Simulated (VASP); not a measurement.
# WS2 in VASP: notebook

Runs on WS2. Level: r2SCAN. Tasks: single point.

Everything below comes from runs of VASP 6.6.1. Logs are shortened: lines on timing, memory, paths and dates and some standing lists are left out, and cuts for length are marked.

**1. The cell of the first run**

The cell holds a slab with vacuum, 3 atoms: a = 3.277 Å, b = 3.277 Å, c = 16.646 Å, α = 90.00°, β = 90.00°, γ = 120.00°.

**2. Single point, r2SCAN**

POSCAR reads:

```
WS2
1.0
    3.2765282495      0.0000000000      0.0000000000
   -1.6382641248      2.8375567003      0.0000000000
    0.0000000000      0.0000000000     16.6458069207
W S
1 2
Direct
    0.3333333333      0.6666666667      0.0000000000
    0.6666666667      0.3333333333      0.9081801431
    0.6666666667      0.3333333333      0.0918198569
```

INCAR.step1 reads:

```
  PREC = Accurate
  ENCUT = 520
  ISMEAR = 0
  SIGMA = 0.02
  LREAL = False
  LASPH = True
  NELM = 60
  NBANDS = 20
  GGA = PE
  ALGO = Normal
  EDIFF = 1E-4
  LWAVE = True
  LCHARG = False
```

INCAR.step2 reads:

```
  PREC = Accurate
  ENCUT = 520
  EDIFF = 1E-7
  ISMEAR = 0
  SIGMA = 0.02
  LREAL = False
  LASPH = True
  NELM = 60
  ALGO = Normal
  ISIF = 2
  LWAVE = False
  LCHARG = False
  METAGGA = R2SCAN
  LMIXTAU = True
  NBANDS = 20
  ISTART = 1
```

KPOINTS reads:

```
Automatic mesh
0
Gamma
  12 12 2
```

Potentials or basis: VASP PAW PBE potentials, release 64 (W_sv, S).

On the command line:

```
$ cat potpaw_PBE.64/W_sv/POTCAR potpaw_PBE.64/S/POTCAR > POTCAR
$ cp INCAR.step1 INCAR
$ mpirun -np 1 vasp_std > vasp.out
$ cp INCAR.step2 INCAR
$ mpirun -np 1 vasp_std > vasp.out
```

OUTCAR:

```text
PREC = Accurate
   ENCUT = 520
   EDIFF = 1E-7
   ISMEAR = 0
   LREAL = False
   LASPH = True
   NELM = 60
   ISIF = 2
   METAGGA = R2SCAN
   ISTART = 1

 ion  position               nearest neighbor table
   1  0.333  0.667  0.000-   2 2.43   3 2.43   2 2.43   3 2.43   2 2.43   3 2.43
   2  0.667  0.333  0.908-   1 2.43   1 2.43   1 2.43
   3  0.667  0.333  0.092-   1 2.43   1 2.43   1 2.43

  LATTYP: Found a hexagonal cell.
 ALAT       =     3.2765282495
 C/A-ratio  =     5.0803184509

  Lattice vectors:

 A1 = (   3.2765282495,   0.0000000000,   0.0000000000)
 A2 = (  -1.6382641248,   2.8375567003,   0.0000000000)
 A3 = (   0.0000000000,   0.0000000000,  16.6458069207)

Analysis of symmetry for initial positions (statically):
=====================================================================
 Subroutine PRICEL returns:
 Original cell was already a primitive cell.

 Routine SETGRP: Setting up the symmetry group for a
 hexagonal supercell.

 Subroutine GETGRP returns: Found 12 space group operations
 (whereof 12 operations were pure point group operations)
 out of a pool of 24 trial point group operations.

The static configuration has the point symmetry D_3h.

Analysis of symmetry for dynamics (positions and initial velocities):
=====================================================================
 Subroutine PRICEL returns:
 Original cell was already a primitive cell.

 Routine SETGRP: Setting up the symmetry group for a
 hexagonal supercell.

 Subroutine GETGRP returns: Found 12 space group operations
 (whereof 12 operations were pure point group operations)
 out of a pool of 24 trial point group operations.

The dynamic configuration has the point symmetry D_3h.

 Subroutine INISYM returns: Found 12 space group operations
 (whereof 12 operations are pure point group operations),
 and found     1 'primitive' translations

----------------------------------------------------------------------------------------

                                     Primitive cell

  volume of cell :     154.7616

  direct lattice vectors                    reciprocal lattice vectors
     3.276528250  0.000000000  0.000000000     0.305201092  0.176207933  0.000000000
    -1.638264125  2.837556700  0.000000000     0.000000000  0.352415865  0.000000000
     0.000000000  0.000000000 16.645806921     0.000000000  0.000000000  0.060075189

  length of vectors
     3.276528250  3.276528250 16.645806921     0.352415865  0.352415865  0.060075189

  position of ions in fractional coordinates (direct lattice)
     0.333333333  0.666666667  0.000000000
     0.666666667  0.333333333  0.908180143
     0.666666667  0.333333333  0.091819857

  ion indices of the primitive-cell ions
   primitive index   ion index
                 1           1
                 2           2
                 3           3

----------------------------------------------------------------------------------------

 KPOINTS: Automatic mesh

Automatic generation of k-mesh.
 Grid dimensions read from file:
 generate k-points for:   12   12    2

 Generating k-lattice:

  Cartesian coordinates                     Fractional coordinates (reciprocal lattice)
     0.025433424  0.014683994  0.000000000     0.083333333  0.000000000  0.000000000
     0.000000000  0.029367989  0.000000000     0.000000000  0.083333333  0.000000000
     0.000000000  0.000000000  0.030037595     0.000000000  0.000000000  0.500000000

  Length of vectors
     0.029367989  0.029367989  0.030037595

  Shift w.r.t. Gamma in fractional coordinates (k-lattice)
     0.000000000  0.000000000  0.000000000

 Subroutine IBZKPT returns following result:
 ===========================================

 Found     38 irreducible k-points:

 Following reciprocal coordinates:
            Coordinates               Weight
  0.000000  0.000000  0.000000      1.000000
  0.083333  0.000000  0.000000      6.000000
  0.166667  0.000000  0.000000      6.000000
  0.250000  0.000000  0.000000      6.000000
  0.333333  0.000000  0.000000      6.000000
  0.416667  0.000000  0.000000      6.000000
[... 16 lines left out ...]
  0.250000  0.000000  0.500000      6.000000
  0.333333  0.000000  0.500000      6.000000
 [... further k-points ...]
   k-points           NKPTS =     38   k-points in BZ     NKDIM =     38   number of bands    NBANDS=     20
   number of dos      NEDOS =    301   number of ions     NIONS =      3
   total plane-waves  NPLWV =  72576
   dimension x,y,z NGX =    24 NGY =   24 NGZ =  126
   dimension x,y,z NGXF=    48 NGYF=   48 NGZF=  252
   ions per type =               1   2
   NGX,Y,Z   is equivalent  to a cutoff of  12.18, 12.18, 12.58 a.u.
   NGXF,Y,Z  is equivalent  to a cutoff of  24.35, 24.35, 25.17 a.u.
 SYSTEM =  unknown system
   PREC   = accura    normal or accurate (medium, high low for compatibility)
   ISTART =      1    job   : 0-new  1-cont  2-samecut
   ICHARG =      0    charge: 1-file 2-atom 10-const
   ISPIN  =      1    spin polarized calculation?
   LNONCOLLINEAR =      F non collinear calculations
   LSORBIT =      F    spin-orbit coupling
   LASPH  =      T    aspherical Exc in radial PAW
   ENCUT  =  520.0 eV  38.22 Ry    6.18 a.u.   6.09  6.09 30.95*2*pi/ulx,y,z
   NELM   =     60;   NELMIN=  2; NELMDL=  0     # of ELM steps
   EDIFF  = 0.1E-06   stopping-criterion for ELM
   LREAL  =      F    real-space projection
   EDIFFG = 0.1E-05   stopping-criterion for IOM
   NSW    =      0    number of steps for IOM
   IBRION =     -1    ionic relax: 0-MD 1-quasi-New 2-CG
   NFREE  =      0    steps in history (QN), initial steepest desc. (CG)
   ISIF   =      2    stress and relaxation
   ISYM   =      2    0-nonsym 1-usesym 2-fastsym
   POTIM  = 0.5000    time-step for ionic-motion
   TEBEG  =    0.0;   TEEND  =   0.0 temperature during run
   PSTRESS=    0.0 pullay stress
   NELECT =      26.0000    total number of electrons
   NUPDOWN=      -1.0000    fix difference up-down
   EMIN   =  10.00;   EMAX   =-10.00  energy-range for DOS
   EFERMI =   0.00;   METHOD = LEGACY
   ISMEAR =     0;   SIGMA  =   0.02  broadening in eV -4-tet -1-fermi 0-gaus
   EFERMI_NEDOS =   21; number of points for ismear=-14 and -15
   IALGO  =     38    algorithm
   IMIX   =      4    mixing-type and parameters
     AMIX     =   0.40;   BMIX     =  1.00
     AMIX_MAG =   1.60;   BMIX_MAG =  1.00
  volume/ion in A,a.u.               =      51.59       348.13
  Fermi-wavevector in a.u.,A,eV,Ry     =   0.903327  1.707040 11.102342  0.815999
  Thomas-Fermi vector in A             =   2.026639
   LORBIT       =      0    0 simple, 1 ext, 2 COOP (PROOUT), +10 PAW based schemes
   METAGGA = R2SCAN    functional components
   LHFCALC =     F    Hartree Fock is set to
   AEXX    =    0.0000 exact exchange contribution
   IVDW    =     0    specifies the selected vdW correction
   LEPSILON=     F    determine dielectric tensor
   LRPA    =     F    only Hartree local field effects (RPA)
 non-spin polarized calculation
 Gauss-broadening in eV      SIGMA  =   0.02
  energy-cutoff  :      520.00
  volume of cell :      154.76
 maximum number of plane-waves:      4212
   NGX = 13   NGY = 13   NGZ = 61

 number of electron      25.9999996 magnetization

 Free energy of the ion-electron system (eV)
  ---------------------------------------------------
  ext. energy  EPLUGINS =         0.00000000
  ---------------------------------------------------
  free energy    TOTEN  =       -69.95599164 eV

  energy without entropy =      -69.95599164  energy(sigma->0) =      -69.95599164

 E-fermi :  -1.1891     XC(G=0):  -4.5232

 val. band max:       -1.2970594948   @ k =   0.0000   0.0000   0.5000
 cond. band min:      -0.1310834927   @ k =   0.3333   0.3333   0.5000
 fundamental gap:      1.1659760021
 Fermi energy:        -1.1890862555

 k-point     1 :       0.0000    0.0000    0.0000
  band No.  band energies     occupation
      1     -77.7174      2.00000
      2     -41.2349      2.00000
      3     -41.1789      2.00000
      4     -41.1789      2.00000
      5     -16.8588      2.00000
      6     -15.0878      2.00000
[... 12 lines left out ...]
     19       4.3760      0.00000
     20       4.6927      0.00000

 k-point     2 :       0.0833    0.0000    0.0000
  band No.  band energies     occupation
      1     -77.7166      2.00000
      2     -41.2317      2.00000
      3     -41.1968      2.00000
      4     -41.1831      2.00000
      5     -16.7530      2.00000
      6     -15.0539      2.00000
[... 12 lines left out ...]
     19       4.5767      0.00000
     20       4.8208      0.00000

 k-point     3 :       0.1667    0.0000    0.0000
  band No.  band energies     occupation
      1     -77.7143      2.00000
      2     -41.2455      2.00000
      3     -41.2228      2.00000
      4     -41.1945      2.00000
      5     -16.4530      2.00000
      6     -14.9582      2.00000
[... 12 lines left out ...]
     19       5.1910      0.00000
     20       5.3884      0.00000

 k-point     4 :       0.2500    0.0000    0.0000
  band No.  band energies     occupation
      1     -77.7111      2.00000
      2     -41.3113      2.00000
      3     -41.2106      2.00000
      4     -41.2100      2.00000
      5     -16.0116      2.00000
      6     -14.8193      2.00000
[... 12 lines left out ...]
     19       5.7623      0.00000
     20       6.1224      0.00000

 k-point     5 :       0.3333    0.0000    0.0000
  band No.  band energies     occupation
      1     -77.7080      2.00000
      2     -41.3764      2.00000
      3     -41.2255      2.00000
      4     -41.1984      2.00000
      5     -15.5215      2.00000
      6     -14.6690      2.00000
[... 12 lines left out ...]
     19       6.1387      0.00000
     20       6.3709      0.00000
[... 353 lines left out ...]
      6     -15.0539      2.00000
[... 12 lines left out ...]
     19       4.4515      0.00000
     20       4.9184      0.00000

 k-point    22 :       0.1667    0.0000    0.5000
  band No.  band energies     occupation
      1     -77.7143      2.00000
      2     -41.2455      2.00000
      3     -41.2228      2.00000
      4     -41.1945      2.00000
      5     -16.4530      2.00000
      6     -14.9582      2.00000
[... 12 lines left out ...]
     19       4.8690      0.00000
     20       5.6642      0.00000

 k-point    23 :       0.2500    0.0000    0.5000
  band No.  band energies     occupation
      1     -77.7111      2.00000
      2     -41.3113      2.00000
      3     -41.2106      2.00000
      4     -41.2100      2.00000
      5     -16.0116      2.00000
      6     -14.8193      2.00000
[... 12 lines left out ...]
     19       5.4487      0.00000
     20       6.4225      0.00000

 k-point    24 :       0.3333    0.0000    0.5000
  band No.  band energies     occupation
      1     -77.7080      2.00000
      2     -41.3764      2.00000
      3     -41.2255      2.00000
      4     -41.1984      2.00000
      5     -15.5215      2.00000
      6     -14.6690      2.00000
[... 12 lines left out ...]
     19       6.2078      0.00000
     20       6.2472      0.00000

 [... further k-points ...]

------------------------ aborting loop because EDIFF is reached ----------------------------------------

  FORCE on cell =-STRESS in cart. coord.  units (eV):
  Direction    XX          YY          ZZ          XY          YZ          ZX
  --------------------------------------------------------------------------------------
  -------------------------------------------------------------------------------------
  Total       -2.9143717     -2.9143717      0.0253371      0.0000000      0.0000000      0.0000000
  in kB      -30.1711734    -30.1711734      0.2623038      0.0000000      0.0000000      0.0000000
  external PRESSURE =     -20.0266810 kB  Pullay stress =       0.0000000 kB

 VOLUME and BASIS-vectors are now :
 -----------------------------------------------------------------------------
  energy-cutoff  :      520.00
  volume of cell :      154.76
      direct lattice vectors                 reciprocal lattice vectors
     3.276528250  0.000000000  0.000000000     0.305201092  0.176207933  0.000000000
    -1.638264125  2.837556700  0.000000000     0.000000000  0.352415865  0.000000000
     0.000000000  0.000000000 16.645806921     0.000000000  0.000000000  0.060075189

 POSITION                                       TOTAL-FORCE (eV/Angst)
 -----------------------------------------------------------------------------------
     -0.00000      1.89170      0.00000        -0.000000      0.000000      0.000000
      1.63826      0.94585     15.11739        -0.000000     -0.000000     -0.016137
      1.63826      0.94585      1.52842         0.000000      0.000000      0.016137
 -----------------------------------------------------------------------------------
    total drift:                               -0.000001      0.000000     -0.000000

  FREE ENERGIE OF THE ION-ELECTRON SYSTEM (eV)
  ---------------------------------------------------
  free  energy   TOTEN  =       -69.9559916370 eV

  energy  without entropy=      -69.9559916370  energy(sigma->0) =      -69.95599164
```

It took 3.1 min on 1 thread of Intel Xeon 6975P-C (Granite Rapids), shared host; peak memory 0.34 GiB.

What came out:

```yaml
Free_energy: -69.9560 eV
Largest_force: 0.016 eV/Å
Band_gap_on_the_k_mesh: 1.17 eV (least direct gap 1.56 eV)
```

Forces on the atoms (eV/Å):
```
W    0.000  0.000  0.000
S    0.000  0.000 -0.016
S    0.000  0.000  0.016
```

Caveat: there is no dipole correction, which matters where the two faces differ; the PAW data sets were made with another functional, which shifts forces and pressure a little; spin-orbit coupling is left out, which moves the levels of the heavy elements.

**3. Single point, r2SCAN (biaxial strain in the a-b plane: +4.5 %, then relaxed in part)**

POSCAR reads:

```
WS2
1.0
    3.3242446803      0.0000000000      0.0000000000
   -1.6621223402      2.8788803416      0.0000000000
    0.0000000000      0.0000000000     16.4930700201
W S
1 2
Direct
    0.3333333333      0.6666666667      0.0000000000
    0.6666666667      0.3333333333      0.9081801431
    0.6666666667      0.3333333333      0.0918198569
```

INCAR.step1 reads:

```
SYSTEM = WS2
ALGO = Normal
EDIFF = 1E-4
ENCUT = 520
GGA = PE
ISMEAR = 0
LASPH = .True.
LCHARG = .False.
LREAL = .False.
LWAVE = .True.
NBANDS = 20
NELM = 100
PREC = Accurate
SIGMA = 0.02
```

INCAR.step2 reads:

```
SYSTEM = WS2
ALGO = Normal
EDIFF = 1E-6
ENCUT = 520
ISIF = 2
ISMEAR = 0
ISTART = 1
LASPH = .True.
LCHARG = .True.
LELF = .True.
LMIXTAU = .True.
LREAL = .False.
LVHAR = .True.
LWAVE = .False.
METAGGA = R2SCAN
NBANDS = 20
NELM = 100
PREC = Accurate
SIGMA = 0.02
```

KPOINTS reads:

```
k-points
0
Gamma
  12 12 2
  0 0 0
```

Potentials or basis: VASP PAW PBE potentials, release 64 (W_sv, S).

On the command line:

```
$ cat potpaw_PBE.64/W_sv/POTCAR potpaw_PBE.64/S/POTCAR > POTCAR
$ cp INCAR.step1 INCAR
$ mpirun -np 1 vasp_std > vasp.out
$ cp INCAR.step2 INCAR
$ mpirun -np 1 vasp_std > vasp.out
```

Wall time 5.1 min (1 thread of Intel Xeon 6975P-C (Granite Rapids), shared host); peak memory 0.4 GiB.

Results (log left out):

```
Free energy            : -69.8520 eV
Largest force          : 0.011 eV/Å
Band gap on the k mesh : 0.85 eV (least direct gap 1.41 eV)
```

Forces on the atoms (eV/Å):
```
W    0.000  0.000  0.000
S    0.000  0.000 -0.011
S    0.000  0.000  0.011
```

Levels at points of the mesh, in eV from the valence-band top:
| k point | band 11 | band 12 | band 13 | band 14 | band 15 | band 16 |
| --- | --- | --- | --- | --- | --- | --- |
| (0.00, 0.00, 0.00) | -2.54 | -2.16 | 0.00 | 2.30 | 2.30 | 2.60 |
| (0.50, 0.00, 0.00) | -2.30 | -2.27 | -1.27 | 1.96 | 2.36 | 3.79 |
| (0.00, 0.00, 0.50) | -2.54 | -2.16 | 0.00 | 2.30 | 2.30 | 2.60 |
| (0.50, 0.00, 0.50) | -2.30 | -2.27 | -1.27 | 1.96 | 2.36 | 3.79 |

Caveat: the cell differs from its parent crystal (biaxial strain in the a-b plane: +4.5 %, then relaxed in part); there is no dipole correction, which matters where the two faces differ; the PAW data sets were made with another functional, which shifts forces and pressure a little; spin-orbit coupling is left out, which moves the levels of the heavy elements.
